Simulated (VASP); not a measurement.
# Ca7S8 (a cell with a defect) in VASP: further runs, part 2 of 3

VASP 6.6.1. Earlier steps stand in the parts before.

## Step 3: Single point, PBEsol

Contents of INCAR:

```
PREC     = Accurate       # precision mode
ENCUT    = 400            # plane-wave cutoff, eV
EDIFF    = 1E-6           # SCF threshold, eV
ISMEAR   = 0              # smearing method
SIGMA    = 0.05           # smearing width, eV
LREAL    = False          # projectors in reciprocal space
LASPH    = True           # aspherical terms in the spheres
NELM     = 120            # most SCF steps
ALGO     = Normal         # electronic algorithm
ISIF     = 2              # what is computed and relaxed
LWAVE    = False          # write WAVECAR
LCHARG   = False          # write CHGCAR
GGA      = PS             # functional
NBANDS   = 72             # bands
NELECT   = 120.0        
GGA_COMPAT= False
```

Contents of KPOINTS:

```
Automatic mesh
0
Gamma
  4 4 4
```

Contents of POSCAR:

```
Ca7S8
1.0
    0.0000000000      5.6343722939     -5.6343722939
    5.6343722939      5.6343722939      0.0000000000
    5.6343722939      0.0000000000     -5.6343722939
Ca S
7 8
Direct
    0.0000000000      0.4460857162      0.4999999739
    0.5152940467     -0.0032945107      0.4959793841
    0.4847059899      0.5079788574      0.5040206525
   -0.0040205898     -0.0032945107      1.0152940206
    0.0040206786      0.5079788574      0.9847059638
    0.4999999739     -0.0122386304      0.9999999478
    0.4999999739      0.5073241261      0.9999999478
    0.2480858429      0.7420879881      0.2519141310
    0.2719371245      0.2473988099      0.2280628494
    0.7537538839      0.7392637161      0.2537539100
    0.7473670145      0.2636086014      0.2473670406
    0.2526329333      0.7583426826      0.7526329072
    0.2462461527      0.2467714996      0.7462461266
    0.7519141049      0.7420879881      0.7480858169
    0.7280627346      0.2473988986      0.7719371872
```

Potentials or basis: VASP PAW PBE potentials, release 64 (Ca_sv, S).

Command:

```console
$ cat potpaw_PBE.64/Ca_sv/POTCAR potpaw_PBE.64/S/POTCAR > POTCAR
$ mpirun -np 1 vasp_std > vasp.out
```

OUTCAR:

```text
PREC = Accurate
   ENCUT = 400
   EDIFF = 1E-6
   ISMEAR = 0
   LREAL = False
   LASPH = True
   NELM = 120
   ISIF = 2
   GGA = PS
   NELECT = 120.0

 ion  position               nearest neighbor table
   1  0.000  0.446  0.500-   9 2.68  15 2.68  10 2.80  13 2.80
   2  0.515  0.997  0.496-  14 2.76  11 2.81  10 2.82  13 2.82  12 2.83   9 2.88
   3  0.485  0.508  0.504-   8 2.76  12 2.81  13 2.82  10 2.82  11 2.83  15 2.88
   4  0.996  0.997  0.015-   8 2.76  11 2.81  10 2.82  13 2.82  12 2.83  15 2.88
   5  0.004  0.508  0.985-  14 2.76  12 2.81  13 2.82  10 2.82  11 2.83   9 2.88
   6  0.500  0.988  1.000-  15 2.75   9 2.75  14 2.80   8 2.80  13 2.86  10 2.86
   7  0.500  0.507  1.000-  14 2.74   8 2.74  15 2.76   9 2.76  12 2.79  11 2.79
   8  0.248  0.742  0.252-   7 2.74   4 2.76   3 2.76   6 2.80
   9  0.272  0.247  0.228-   1 2.68   6 2.75   7 2.76   5 2.88   2 2.88
  10  0.754  0.739  0.254-   1 2.80   2 2.82   4 2.82   3 2.82   5 2.82   6 2.86
  11  0.747  0.264  0.247-   7 2.79   2 2.81   4 2.81   3 2.83   5 2.83
  12  0.253  0.758  0.753-   7 2.79   5 2.81   3 2.81   4 2.83   2 2.83
  13  0.246  0.247  0.746-   1 2.80   3 2.82   5 2.82   2 2.82   4 2.82   6 2.86
  14  0.752  0.742  0.748-   7 2.74   2 2.76   5 2.76   6 2.80
  15  0.728  0.247  0.772-   1 2.68   6 2.75   7 2.76   3 2.88   4 2.88

  LATTYP: Found a face centered cubic cell.
 ALAT       =    11.2687445878

  Lattice vectors:

 A1 = (   0.0000000000,   5.6343722939,  -5.6343722939)
 A2 = (   5.6343722939,   5.6343722939,   0.0000000000)
 A3 = (   5.6343722939,   0.0000000000,  -5.6343722939)

Analysis of symmetry for initial positions (statically):
=====================================================================
 Subroutine PRICEL returns:
 Original cell was already a primitive cell.

 Routine SETGRP: Setting up the symmetry group for a
 face centered cubic supercell.

 Subroutine GETGRP returns: Found  4 space group operations
 (whereof  1 operations were pure point group operations)
 out of a pool of 48 trial point group operations.

The static configuration has the point symmetry C_1 .
 The point group associated with its full space group is C_2v.

Analysis of symmetry for dynamics (positions and initial velocities):
=====================================================================
 Subroutine PRICEL returns:
 Original cell was already a primitive cell.

 Routine SETGRP: Setting up the symmetry group for a
 face centered cubic supercell.

 Subroutine GETGRP returns: Found  4 space group operations
 (whereof  1 operations were pure point group operations)
 out of a pool of 48 trial point group operations.

The dynamic configuration has the point symmetry C_1 .
 The point group associated with its full space group is C_2v.

 Subroutine INISYM returns: Found  4 space group operations
 (whereof  1 operations are pure point group operations),
 and found     1 'primitive' translations

----------------------------------------------------------------------------------------

                                     Primitive cell

  volume of cell :     357.7393

  direct lattice vectors                    reciprocal lattice vectors
[... 95 lines left out ...]
   NGXF,Y,Z  is equivalent  to a cutoff of  22.53, 22.53, 22.53 a.u.
 SYSTEM =  unknown system
   PREC   = accura    normal or accurate (medium, high low for compatibility)
   ISTART =      0    job   : 0-new  1-cont  2-samecut
   ICHARG =      2    charge: 1-file 2-atom 10-const
   ISPIN  =      1    spin polarized calculation?
   LNONCOLLINEAR =      F non collinear calculations
   LSORBIT =      F    spin-orbit coupling
   LASPH  =      T    aspherical Exc in radial PAW
   ENCUT  =  400.0 eV  29.40 Ry    5.42 a.u.  12.99 12.99 12.99*2*pi/ulx,y,z
   NELM   =    120;   NELMIN=  2; NELMDL= -5     # of ELM steps
   EDIFF  = 0.1E-05   stopping-criterion for ELM
   LREAL  =      F    real-space projection
   EDIFFG = 0.1E-04   stopping-criterion for IOM
   NSW    =      0    number of steps for IOM
   IBRION =     -1    ionic relax: 0-MD 1-quasi-New 2-CG
   NFREE  =      0    steps in history (QN), initial steepest desc. (CG)
   ISIF   =      2    stress and relaxation
   ISYM   =      2    0-nonsym 1-usesym 2-fastsym
   POTIM  = 0.5000    time-step for ionic-motion
   TEBEG  =    0.0;   TEEND  =   0.0 temperature during run
   PSTRESS=    0.0 pullay stress
   NELECT =     120.0000    total number of electrons
   NUPDOWN=      -1.0000    fix difference up-down
   EMIN   =  10.00;   EMAX   =-10.00  energy-range for DOS
   EFERMI =   0.00;   METHOD = LEGACY
   ISMEAR =     0;   SIGMA  =   0.05  broadening in eV -4-tet -1-fermi 0-gaus
   EFERMI_NEDOS =   21; number of points for ismear=-14 and -15
   IALGO  =     38    algorithm
   IMIX   =      4    mixing-type and parameters
     AMIX     =   0.40;   BMIX     =  1.00
     AMIX_MAG =   1.60;   BMIX_MAG =  1.00
  volume/ion in A,a.u.               =      23.85       160.94
  Fermi-wavevector in a.u.,A,eV,Ry     =   1.137487  2.149538 17.604255  1.293876
  Thomas-Fermi vector in A             =   2.274192
   LORBIT       =      0    0 simple, 1 ext, 2 COOP (PROOUT), +10 PAW based schemes
   GGA     = PS    functional components
   LHFCALC =     F    Hartree Fock is set to
   AEXX    =    0.0000 exact exchange contribution
   IVDW    =     0    specifies the selected vdW correction
   LEPSILON=     F    determine dielectric tensor
   LRPA    =     F    only Hartree local field effects (RPA)
 non-spin polarized calculation
 Gauss-broadening in eV      SIGMA  =   0.05
  energy-cutoff  :      400.00
  volume of cell :      357.74
 maximum number of plane-waves:      6588
 NGX is ok and might be reduce to    54

 number of electron     120.0000006 magnetization

 Free energy of the ion-electron system (eV)
  ---------------------------------------------------
  ext. energy  EPLUGINS =         0.00000000
  ---------------------------------------------------
  free energy    TOTEN  =       -72.98209504 eV

  energy without entropy =      -72.98209504  energy(sigma->0) =      -72.98209504

 E-fermi :   2.7724     XC(G=0):  -9.3996

 val. band max:        2.5457384618   @ k =   0.0000   0.0000   0.0000
 cond. band min:       4.6019431397   @ k =   0.0000   0.0000   0.0000
 fundamental gap:      2.0562046779
 Fermi energy:         2.7724142627

 k-point     1 :       0.0000    0.0000    0.0000
  band No.  band energies     occupation
      1     -36.9139      2.00000
      2     -36.8658      2.00000
      3     -36.8612      2.00000
      4     -36.8605      2.00000
      5     -36.8562      2.00000
      6     -36.7668      2.00000
[... 1339 lines left out ...]
     71       7.3678      0.00000
     72       7.4345      0.00000

------------------------ aborting loop because EDIFF is reached ----------------------------------------

  FORCE on cell =-STRESS in cart. coord.  units (eV):
  Direction    XX          YY          ZZ          XY          YZ          ZX
  --------------------------------------------------------------------------------------
  -------------------------------------------------------------------------------------
  Total       13.3866804     13.3866804     12.2113689     -0.6970679      0.0000000      0.0000000
  in kB       59.9538203     59.9538203     54.6900500     -3.1219004      0.0000000      0.0000000
  external PRESSURE =      58.1992302 kB  Pullay stress =       0.0000000 kB

 VOLUME and BASIS-vectors are now :
 -----------------------------------------------------------------------------
  energy-cutoff  :      400.00
  volume of cell :      357.74
      direct lattice vectors                 reciprocal lattice vectors
     0.000000000  5.634372294 -5.634372294    -0.088741030  0.088741030 -0.088741030
     5.634372294  5.634372294  0.000000000     0.088741030  0.088741030  0.088741030
     5.634372294  0.000000000 -5.634372294     0.088741030 -0.088741030 -0.088741030

 POSITION                                       TOTAL-FORCE (eV/Angst)
 -----------------------------------------------------------------------------------
      5.33060      2.51341     -2.81719         0.573660      0.573660      0.000000
      8.41034      8.51917     -5.69789         0.008452     -0.081264      0.082031
      5.70198      5.59316     -5.57085        -0.081264      0.008452     -0.082031
      5.70198     11.22753     -5.69789        -0.081264      0.008452      0.082031
      8.41034      2.88480     -5.57085         0.008452     -0.081264     -0.082031
     11.19979      8.38260     -8.45156         0.029669      0.029669     -0.000000
      8.49282      5.67564     -8.45156        -0.105238     -0.105238      0.000000
      5.60058      5.57901     -2.81719        -0.057042     -0.091617      0.000000
      2.67893      2.92613     -2.81719         0.144715     -0.182817      0.000000
      5.59503      8.41222     -5.67667         0.010167      0.010167      0.107268
      2.87903      5.69621     -5.60470        -0.093020     -0.093020      0.056475
      8.51340      5.69621     -5.66404        -0.093020     -0.093020     -0.056475
      5.59503      2.77785     -5.59207         0.010167      0.010167     -0.107268
      8.39619      8.41776     -8.45156        -0.091617     -0.057042      0.000000
      5.74332      5.49611     -8.45156        -0.182817      0.144715      0.000000
 -----------------------------------------------------------------------------------
    total drift:                               -0.001469      0.001025     -0.003421

  FREE ENERGIE OF THE ION-ELECTRON SYSTEM (eV)
  ---------------------------------------------------
  free  energy   TOTEN  =       -72.9820950356 eV

  energy  without entropy=      -72.9820950356  energy(sigma->0) =      -72.98209504
```

Run time: 12 min. Hardware: 1 thread of Oxide Virtual Turin-like, shared host; peak memory 0.48 GiB.

Results:

```yaml
Free_energy: -72.9821 eV
Largest_force: 0.811 eV/Å
```

Forces in eV/Å, atoms in the order of the input:
```
Ca   0.574  0.574  0.000
Ca   0.008 -0.081  0.082
Ca  -0.081  0.008 -0.082
Ca  -0.081  0.008  0.082
Ca   0.008 -0.081 -0.082
Ca   0.030  0.030  0.000
Ca  -0.105 -0.105  0.000
S   -0.057 -0.092  0.000
S    0.145 -0.183  0.000
S    0.010  0.010  0.107
S   -0.093 -0.093  0.056
S   -0.093 -0.093 -0.056
S    0.010  0.010 -0.107
S   -0.092 -0.057  0.000
S   -0.183  0.145  0.000
```

Caveat: the cell carries a net charge on a neutralising background, which shifts energy and pressure; the cell is charged against a uniform background, so pressure and absolute levels hang on convention; the PAW data sets were made with another functional, which shifts forces and pressure a little.

## Step 4: Single point, PBEsol

Contents of INCAR:

```
PREC = Accurate
ENCUT = 400
EDIFF = 1E-6
ISMEAR = 0
SIGMA = 0.05
LREAL = False
LASPH = True
NELM = 120
ALGO = Normal
ISIF = 2
LWAVE = False
LCHARG = False
GGA = PS
NBANDS = 72
NELECT = 120.0
GGA_COMPAT = False
```

KPOINTS is that of step 3.

Contents of POSCAR:

```
Ca7S8
1.0
    0.0000000000      5.6343722939     -5.6343722939
    5.6343722939      5.6343722939      0.0000000000
    5.6343722939      0.0000000000     -5.6343722939
Ca S
7 8
Direct
    0.0000000000      0.3845473616      0.4999999739
    0.5239048551     -0.0073115509      0.4951857730
    0.4760951815      0.5117791920      0.5048140860
   -0.0048142009     -0.0073115509      1.0239048290
    0.0048141121      0.5117791920      0.9760951554
    0.4999999739     -0.0190273192      0.9999999478
    0.4999999739      0.5144067252      0.9999999478
    0.2488244345      0.7455312288      0.2511755394
    0.2885190071      0.2437519973      0.2114809668
    0.7589013074      0.7285973106      0.2589013334
    0.7513009931      0.2649863059      0.2513010192
    0.2486989547      0.7675883443      0.7486989286
    0.2410985517      0.2463999409      0.7410987031
    0.7511755133      0.7455312288      0.7488244085
    0.7114808520      0.2437520860      0.7885190698
```

Command:

```console
$ cat potpaw_PBE.64/Ca_sv/POTCAR potpaw_PBE.64/S/POTCAR > POTCAR
$ mpirun -np 1 vasp_std > vasp.out
```

It took 8.7 min on 1 thread of Oxide Virtual Turin-like, shared host; peak memory 0.48 GiB.

It converged, with:

```
Free energy   : -72.2901 eV
Largest force : 1.320 eV/Å
```

Forces in eV/Å, atoms in the order of the input:
```
Ca   0.933  0.933  0.000
Ca  -0.015 -0.076  0.082
Ca  -0.076 -0.015 -0.082
Ca  -0.076 -0.015  0.082
Ca  -0.015 -0.076 -0.082
Ca  -0.034 -0.034  0.000
Ca  -0.136 -0.136  0.000
S   -0.080 -0.134  0.000
S    0.101 -0.271  0.000
S    0.008  0.008  0.099
S   -0.106 -0.106  0.125
S   -0.106 -0.106 -0.125
S    0.008  0.008 -0.099
S   -0.134 -0.080  0.000
S   -0.271  0.101  0.000
```

Levels at points of the mesh, in eV from the Fermi level:
```tsv
k point	band 58	band 59	band 60	band 61	band 62	band 63
(0.00, 0.00, 0.00)	-0.35	-0.33	-0.27	1.91	1.99	2.02
(0.50, 0.00, 0.00)	-0.98	-0.53	-0.44	2.85	2.98	3.13
(0.00, 0.50, 0.00)	-0.89	-0.62	-0.50	3.01	3.18	3.21
(0.50, 0.50, 0.00)	-0.76	-0.73	-0.59	2.38	2.93	3.96
(0.50, 0.00, 0.50)	-0.87	-0.81	-0.63	2.22	3.56	3.87
```

Caveat: the cell carries a net charge on a neutralising background, which shifts energy and pressure; the cell is charged against a uniform background, so pressure and absolute levels hang on convention; the PAW data sets were made with another functional, which shifts forces and pressure a little.

(Part 2 of 3 ends here.)
